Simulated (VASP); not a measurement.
# Si2Sn5 (I4/mmm) in VASP: a series of runs

Runs on Si2Sn5. Level: PBE. Tasks: single point, relaxation of cell and atoms.

All numbers are computed with VASP 6.6.1; they aren't measurements. Logs are shortened: lines on timing, memory, paths and dates and some standing lists are left out, and cuts for length are marked.

## Step 1: The cell of the first run

Symmetry: I4/mmm, No. 139, tetragonal system. Conventional cell: a = 8.022 Å, b = 8.022 Å, c = 5.377 Å, α = 90.00°, β = 90.00°, γ = 90.00°. Within 3.5 Å of Si (site symmetry mmm) lie 2 Si at 2.69 Å and 4 Sn at 2.89 Å. Within 4.0 Å of Sn (site symmetry m2m) lie 6 Si at 2.89 to 3.95 Å and 7 Sn at 2.92 to 3.51 Å. Within 4.5 Å of Sn (site symmetry 4/mmm) lie 12 Sn at 3.41 to 3.51 Å and 4 Si at 4.01 Å.

The cell was generated, and may not be a known phase.

## Step 2: Single point, PBE

File INCAR:

```
SYSTEM = Si2Sn5
ALGO = Normal ; EDIFF = 1E-6
ENCUT = 500 ; GGA = PE
GGA_COMPAT = .False. ; ISIF = 2
ISMEAR = 0 ; LASPH = .True.
LCHARG = .False. ; LREAL = .False.
LWAVE = .False. ; NBANDS = 48
NELM = 120 ; PREC = Accurate
SIGMA = 0.1
```

File KPOINTS:

```
k-points
0
Gamma
  4 4 4
  0 0 0
```

File POSCAR:

```
Si2Sn5
1.0
   -4.0109107497      4.0109107497      2.6884736322
    4.0109107497     -4.0109107497      2.6884736322
    4.0109107497      4.0109107497     -2.6884736322
Si Sn
2 5
Direct
    0.5000000000      0.0000000000      0.5000000000
    0.0000000000      0.5000000000      0.5000000000
    0.6993936144      0.6993936144      0.3987872288
    0.3006063856      0.3006063856      0.6012127712
    0.6993936144      0.3006063856      0.0000000000
    0.3006063856      0.6993936144      0.0000000000
    0.0000000000      0.0000000000      0.0000000000
```

Potentials or basis: VASP PAW PBE potentials, release 64 (Si, Sn_d).

On the command line:

```sh
cat potpaw_PBE.64/Si/POTCAR potpaw_PBE.64/Sn_d/POTCAR > POTCAR
mpirun -np 1 vasp_std > vasp.out
```

OUTCAR:

```text
SYSTEM = Si2Sn5
   EDIFF = 1E-6
   ENCUT = 500
   GGA = PE
   ISIF = 2
   ISMEAR = 0
   LASPH = .True.
   LREAL = .False.
   NELM = 120
   PREC = Accurate

 ion  position               nearest neighbor table
   1  0.500  0.000  0.500-   2 2.69   2 2.69   4 2.89   5 2.89   6 2.89   3 2.89
   2  0.000  0.500  0.500-   1 2.69   1 2.69   4 2.89   6 2.89   5 2.89   3 2.89
   3  0.699  0.699  0.399-   1 2.89   2 2.89   4 2.92   4 2.92   5 3.20   6 3.20   7 3.41   7 3.51
                             7 3.51
   4  0.301  0.301  0.601-   1 2.89   2 2.89   3 2.92   3 2.92   6 3.20   5 3.20   7 3.41   7 3.51
                             7 3.51
   5  0.699  0.301  0.000-   2 2.89   1 2.89   6 2.92   6 2.92   3 3.20   4 3.20   7 3.41   7 3.51
                             7 3.51
   6  0.301  0.699  0.000-   1 2.89   2 2.89   5 2.92   5 2.92   3 3.20   4 3.20   7 3.41   7 3.51
                             7 3.51
   7  0.000  0.000  0.000-   4 3.41   5 3.41   6 3.41   3 3.41   3 3.51   4 3.51   5 3.51   6 3.51
                             3 3.51   5 3.51   6 3.51   4 3.51

  LATTYP: Found a body centered tetragonal cell.
 ALAT       =     8.0218214994
 C/A-ratio  =     0.6702900663

  Lattice vectors:

 A1 = (  -4.0109107497,   4.0109107497,   2.6884736322)
 A2 = (   4.0109107497,  -4.0109107497,   2.6884736322)
 A3 = (   4.0109107497,   4.0109107497,  -2.6884736322)

Analysis of symmetry for initial positions (statically):
=====================================================================
 Subroutine PRICEL returns:
 Original cell was already a primitive cell.

 Routine SETGRP: Setting up the symmetry group for a
 body centered tetragonal supercell.

 Subroutine GETGRP returns: Found 16 space group operations
 (whereof 16 operations were pure point group operations)
 out of a pool of 16 trial point group operations.

The static configuration has the point symmetry D_4h.

Analysis of symmetry for dynamics (positions and initial velocities):
=====================================================================
 Subroutine PRICEL returns:
 Original cell was already a primitive cell.

 Routine SETGRP: Setting up the symmetry group for a
 body centered tetragonal supercell.

 Subroutine GETGRP returns: Found 16 space group operations
 (whereof 16 operations were pure point group operations)
 out of a pool of 16 trial point group operations.

The dynamic configuration has the point symmetry D_4h.

 Subroutine INISYM returns: Found 16 space group operations
 (whereof 16 operations are pure point group operations),
[... 99 lines left out ...]
   NFREE  =      0    steps in history (QN), initial steepest desc. (CG)
   ISIF   =      2    stress and relaxation
   ISYM   =      2    0-nonsym 1-usesym 2-fastsym
   POTIM  = 0.5000    time-step for ionic-motion
   TEBEG  =    0.0;   TEEND  =   0.0 temperature during run
   PSTRESS=    0.0 pullay stress
   NELECT =      78.0000    total number of electrons
   NUPDOWN=      -1.0000    fix difference up-down
   EMIN   =  10.00;   EMAX   =-10.00  energy-range for DOS
   EFERMI =   0.00;   METHOD = LEGACY
   ISMEAR =     0;   SIGMA  =   0.10  broadening in eV -4-tet -1-fermi 0-gaus
   EFERMI_NEDOS =   21; number of points for ismear=-14 and -15
   IALGO  =     38    algorithm
   IMIX   =      4    mixing-type and parameters
     AMIX     =   0.40;   BMIX     =  1.00
     AMIX_MAG =   1.60;   BMIX_MAG =  1.00
  volume/ion in A,a.u.               =      24.71       166.78
  Fermi-wavevector in a.u.,A,eV,Ry     =   1.255324  2.372218 21.440577  1.575838
  Thomas-Fermi vector in A             =   2.389086
   LORBIT       =      0    0 simple, 1 ext, 2 COOP (PROOUT), +10 PAW based schemes
   GGA     = PE    functional components
   LHFCALC =     F    Hartree Fock is set to
   AEXX    =    0.0000 exact exchange contribution
   IVDW    =     0    specifies the selected vdW correction
   LEPSILON=     F    determine dielectric tensor
   LRPA    =     F    only Hartree local field effects (RPA)
 non-spin polarized calculation
 Gauss-broadening in eV      SIGMA  =   0.10
  energy-cutoff  :      500.00
  volume of cell :      173.00
 maximum number of plane-waves:      4429
 NGX is ok and might be reduce to    48

 number of electron      78.0000013 magnetization

 Free energy of the ion-electron system (eV)
  ---------------------------------------------------
  ext. energy  EPLUGINS =         0.00000000
  ---------------------------------------------------
  free energy    TOTEN  =       -28.15729887 eV

  energy without entropy =      -28.14405823  energy(sigma->0) =      -28.15067855

 E-fermi :   7.8751     XC(G=0): -10.2740

 val. band max:        7.8685195153   @ k =   0.5000   0.5000   0.2500
 cond. band min:       7.9187979414   @ k =   0.5000   0.5000   0.5000
 fundamental gap:      0.0502784261
 Fermi energy:         7.8751342418

 k-point     1 :       0.0000    0.0000    0.0000
  band No.  band energies     occupation
      1     -13.8692      2.00000
      2     -13.8517      2.00000
      3     -13.8517      2.00000
      4     -13.8505      2.00000
      5     -13.8454      2.00000
      6     -13.8272      2.00000
[... 652 lines left out ...]
     47      10.0996      0.00000
     48      10.1458      0.00000

------------------------ aborting loop because EDIFF is reached ----------------------------------------

  FORCE on cell =-STRESS in cart. coord.  units (eV):
  Direction    XX          YY          ZZ          XY          YZ          ZX
  --------------------------------------------------------------------------------------
  -------------------------------------------------------------------------------------
  Total        0.5580518      0.5580518      0.3465102      0.0000000      0.0000000      0.0000000
  in kB        5.1681291      5.1681291      3.2090380      0.0000000      0.0000000      0.0000000
  external PRESSURE =       4.5150987 kB  Pullay stress =       0.0000000 kB

 VOLUME and BASIS-vectors are now :
 -----------------------------------------------------------------------------
  energy-cutoff  :      500.00
  volume of cell :      173.00
      direct lattice vectors                 reciprocal lattice vectors
    -4.010910750  4.010910750  2.688473632     0.000000000  0.124659967  0.185979135
     4.010910750 -4.010910750  2.688473632     0.124659967  0.000000000  0.185979135
     4.010910750  4.010910750 -2.688473632     0.124659967  0.124659967  0.000000000

 POSITION                                       TOTAL-FORCE (eV/Angst)
 -----------------------------------------------------------------------------------
      0.00000      4.01091      0.00000         0.000000      0.000000      0.000000
      4.01091      0.00000      0.00000         0.000000      0.000000      0.000000
      1.59950      1.59950      2.68847        -0.008185     -0.008185      0.000000
      2.41141      2.41141      0.00000         0.008185      0.008185     -0.000000
     -1.59950      1.59950      2.68847         0.008185     -0.008185      0.000000
      1.59950     -1.59950      2.68847        -0.008185      0.008185      0.000000
      0.00000      0.00000      0.00000        -0.000000      0.000000      0.000000
 -----------------------------------------------------------------------------------
    total drift:                               -0.000000     -0.000000      0.000000

  FREE ENERGIE OF THE ION-ELECTRON SYSTEM (eV)
  ---------------------------------------------------
  free  energy   TOTEN  =       -28.1572988715 eV

  energy  without entropy=      -28.1440582269  energy(sigma->0) =      -28.15067855
```

OSZICAR:

```text
N       E                     dE             d eps       ncg     rms          rms(c)
DAV:   1     0.827598016173E+03    0.82760E+03   -0.36369E+04  1328   0.232E+03
DAV:   2     0.997077080031E+02   -0.72789E+03   -0.70970E+03  1248   0.654E+02
DAV:   3    -0.211780997290E+02   -0.12089E+03   -0.11638E+03  1376   0.209E+02
DAV:   4    -0.282000531696E+02   -0.70220E+01   -0.69306E+01  1472   0.549E+01
DAV:   5    -0.284327571879E+02   -0.23270E+00   -0.23261E+00  1744   0.101E+01    0.469E+00
DAV:   6    -0.281687135043E+02    0.26404E+00   -0.60777E-01  1544   0.599E+00    0.264E+00
DAV:   7    -0.281606085282E+02    0.81050E-02   -0.19678E-01  1432   0.315E+00    0.105E+00
DAV:   8    -0.281575162033E+02    0.30923E-02   -0.26498E-02  1528   0.142E+00    0.253E-01
DAV:   9    -0.281572869482E+02    0.22926E-03   -0.65100E-03  1952   0.641E-01    0.110E-01
DAV:  10    -0.281572906435E+02   -0.36953E-05   -0.97437E-04  1560   0.265E-01    0.770E-02
DAV:  11    -0.281573047231E+02   -0.14080E-04   -0.19049E-04  1616   0.111E-01    0.383E-02
DAV:  12    -0.281572994786E+02    0.52445E-05   -0.16370E-05  1496   0.262E-02    0.117E-02
DAV:  13    -0.281572988715E+02    0.60710E-06   -0.36492E-06  1128   0.185E-02
   1 F= -.28157299E+02 E0= -.28150679E+02  d E =-.132406E-01
```

stdout:

```text
POSCAR found type information on POSCAR SiSn
 POSCAR found :  2 types and       7 ions
 scaLAPACK will be used
 LDA part: xc-table for (Slater+PW92), standard interpolation
 POSCAR, INCAR and KPOINTS ok, starting setup
 FFT: planning ... GRIDC
 FFT: planning ... GRID_SOFT
 FFT: planning ... GRID
 WAVECAR not read
 entering main loop
```

Wall time 3.7 min (1 thread of Intel Xeon 8481C, shared host); peak memory 0.34 GiB.

What came out:

```yaml
Free_energy: -28.1573 eV
Pressure: 0.5 GPa
Largest_force: 0.012 eV/Å
Band_gap_on_the_k_mesh: zero (bands 39 and 40 overlap by 2.31 eV)
```

Forces on the atoms (eV/Å):
```
Si   0.000  0.000  0.000
Si   0.000  0.000  0.000
Sn  -0.008 -0.008  0.000
Sn   0.008  0.008  0.000
Sn   0.008 -0.008  0.000
Sn  -0.008  0.008  0.000
Sn   0.000  0.000  0.000
```

Caveat: spin-orbit coupling is left out, which moves the levels of the heavy elements.

## Step 3: Relaxation of cell and atoms, PBE

File INCAR:

```
SYSTEM = Si2Sn5
PREC = Accurate ; ENCUT = 600
EDIFF = 1E-6 ; ISMEAR = 0
SIGMA = 0.1 ; LREAL = .FALSE.
LASPH = .TRUE. ; NELM = 100
ALGO = Fast ; ISIF = 3
LWAVE = .FALSE. ; LCHARG = .FALSE.
GGA = PE ; IBRION = 2
NSW = 100 ; EDIFFG = -0.01
```

File KPOINTS:

```
regular mesh
0
G
  8 8 8
  0 0 0
```

POSCAR is that of step 2.

Potentials or basis: VASP PAW PBE potentials, release 64 (Si, Sn_d).

On the command line:

```sh
cat potpaw_PBE.64/Si/POTCAR potpaw_PBE.64/Sn_d/POTCAR > POTCAR
mpirun -np 1 vasp_std > vasp.out
```

OUTCAR:

```text
SYSTEM = Si2Sn5
   PREC = Accurate
   ENCUT = 600
   EDIFF = 1E-6
   ISMEAR = 0
   LREAL = .FALSE.
   LASPH = .TRUE.
   NELM = 100
   ISIF = 3
   GGA = PE
   IBRION = 2
   NSW = 100
   EDIFFG = -0.01

 ion  position               nearest neighbor table
   1  0.500  0.000  0.500-   2 2.69   2 2.69   4 2.89   5 2.89   6 2.89   3 2.89
   2  0.000  0.500  0.500-   1 2.69   1 2.69   4 2.89   6 2.89   5 2.89   3 2.89
   3  0.699  0.699  0.399-   1 2.89   2 2.89   4 2.92   4 2.92   5 3.20   6 3.20   7 3.41   7 3.51
                             7 3.51
   4  0.301  0.301  0.601-   1 2.89   2 2.89   3 2.92   3 2.92   6 3.20   5 3.20   7 3.41   7 3.51
                             7 3.51
   5  0.699  0.301  0.000-   2 2.89   1 2.89   6 2.92   6 2.92   3 3.20   4 3.20   7 3.41   7 3.51
                             7 3.51
   6  0.301  0.699  0.000-   1 2.89   2 2.89   5 2.92   5 2.92   3 3.20   4 3.20   7 3.41   7 3.51
                             7 3.51
   7  0.000  0.000  0.000-   4 3.41   5 3.41   6 3.41   3 3.41   3 3.51   4 3.51   5 3.51   6 3.51
                             3 3.51   5 3.51   6 3.51   4 3.51

  LATTYP: Found a body centered tetragonal cell.
 ALAT       =     8.0218214994
 C/A-ratio  =     0.6702900663

  Lattice vectors:

 A1 = (  -4.0109107497,   4.0109107497,   2.6884736322)
 A2 = (   4.0109107497,  -4.0109107497,   2.6884736322)
 A3 = (   4.0109107497,   4.0109107497,  -2.6884736322)

Analysis of symmetry for initial positions (statically):
=====================================================================
[... 308 lines left out ...]

 number of electron      78.0000016 magnetization

------------------------ aborting loop because EDIFF is reached ----------------------------------------
[... 77 lines left out ...]
--------------------------------------- Ionic step       12  -------------------------------------------

 number of electron      78.0000010 magnetization

 Free energy of the ion-electron system (eV)
  ---------------------------------------------------
  ext. energy  EPLUGINS =         0.00000000
  ---------------------------------------------------
  free energy    TOTEN  =       -28.08272631 eV

  energy without entropy =      -28.06284422  energy(sigma->0) =      -28.07278526

 E-fermi :   7.5383     XC(G=0): -10.1998

 val. band max:        7.5373541409   @ k =   0.3750   0.1250  -0.0000
 cond. band min:       7.5800808953   @ k =  -0.3750  -0.3750   0.1250
 fundamental gap:      0.0427267544
 Fermi energy:         7.5382502986

 k-point     1 :       0.0000    0.0000    0.0000
  band No.  band energies     occupation
      1     -14.0565      2.00000
      2     -14.0401      2.00000
      3     -14.0362      2.00000
      4     -14.0360      2.00000
      5     -14.0360      2.00000
      6     -14.0194      2.00000
[... 1165 lines left out ...]
     45      10.3368      0.00000
     46      11.0963      0.00000

 [... further k-points ...]

------------------------ aborting loop because EDIFF is reached ----------------------------------------

  FORCE on cell =-STRESS in cart. coord.  units (eV):
  Direction    XX          YY          ZZ          XY          YZ          ZX
  --------------------------------------------------------------------------------------
  -------------------------------------------------------------------------------------
  Total       -0.0498879     -0.0498879      0.0344652      0.0000000     -0.0000000      0.0000000
  in kB       -0.4547538     -0.4547538      0.3141685      0.0000000     -0.0000000      0.0000000
  external PRESSURE =      -0.1984464 kB  Pullay stress =       0.0000000 kB
[... 22 lines left out ...]
  FREE ENERGIE OF THE ION-ELECTRON SYSTEM (eV)
  ---------------------------------------------------
  free  energy   TOTEN  =       -28.0827263082 eV

  energy  without entropy=      -28.0628442217  energy(sigma->0) =      -28.07278526

 reached required accuracy - stopping structural energy minimisation
```

OSZICAR:

```text
N       E                     dE             d eps       ncg     rms          rms(c)
DAV:   1     0.876161000440E+03    0.87616E+03   -0.40543E+04  5612   0.269E+03
DAV:   2     0.108213261498E+03   -0.76795E+03   -0.75393E+03  5428   0.715E+02
[... 118 lines left out ...]
RMM:   5    -0.280827291002E+02   -0.28083E-04   -0.29033E-04  8072   0.105E-01    0.717E-02
RMM:   6    -0.280827277560E+02    0.13442E-05   -0.26263E-05  7160   0.317E-02    0.835E-02
RMM:   7    -0.280827167848E+02    0.10971E-04   -0.17691E-05  5405   0.262E-02    0.217E-01
RMM:   8    -0.280826857136E+02    0.31071E-04   -0.31867E-04  8957   0.147E-01    0.337E-01
RMM:   9    -0.280827237278E+02   -0.38014E-04   -0.86829E-05  6529   0.731E-02    0.633E-02
RMM:  10    -0.280827260826E+02   -0.23548E-05   -0.78896E-06  5804   0.178E-02    0.290E-02
RMM:  11    -0.280827263082E+02   -0.22561E-06   -0.17257E-06  3458   0.832E-03
  12 F= -.28082726E+02 E0= -.28072785E+02  d E =-.395334E-03
```

Wall time 1.6 h (1 thread of Oxide Virtual Turin-like, shared host); peak memory 0.62 GiB.

What came out:

```yaml
Free_energy: -28.0827 eV
Relaxed_volume: 25.11 Å³/atom
Relaxed_cell: a = 6.284 Å, b = 6.284 Å, c = 6.284 Å, α = 101.08°, β = 101.08°, γ = 128.00°
Space_group_after_relaxing_to_0.1_Å: I4/mmm (No. 139)
Energy_gained_by_relaxing: 4.5 meV/atom
Ionic_steps: 12
Pressure_after_relaxing: 0.0 GPa
Band_gap_on_the_k_mesh: zero (bands 39 and 40 overlap by 2.14 eV)
```

The path:
```tsv
step	energy change (eV)	largest force (eV/Å)	pressure (GPa)	volume (Å³)
1	0.0000	0.0582	0.82	173.00
2	-0.0241	0.0660	-0.22	176.19
3	-0.0242	0.0746	-0.24	176.40
4	-0.0239	0.0887	-0.40	176.83
5	-0.0242	0.0716	-0.27	176.48
6	-0.0271	0.0818	-0.05	175.67
7	-0.0275	0.0859	0.06	175.30
8	-0.0292	0.0623	0.36	175.27
9	-0.0303	0.0433	0.17	175.23
10	-0.0312	0.0044	0.25	175.16
11	-0.0312	0.0065	-0.21	176.47
12	-0.0316	0.0008	-0.02	175.76
```

Final structure:
```xyz
7
Lattice="-3.9938 3.9938 2.7549 3.9938 -3.9938 2.7549 3.9938 3.9938 -2.7549" Properties=species:S:1:pos:R:3 pbc="T T T"
Si    0.0000    3.9938    0.0000
Si    3.9938    0.0000    0.0000
Sn    1.6109    1.6109    2.7549
Sn    2.3829    2.3829    0.0000
Sn   -1.6109    1.6109    2.7549
Sn    1.6109   -1.6109    2.7549
Sn    0.0000    0.0000    0.0000
```

Caveat: spin-orbit coupling is left out, which moves the levels of the heavy elements.

The gap in the log of VASP goes by the Fermi energy; the results here count the filled bands.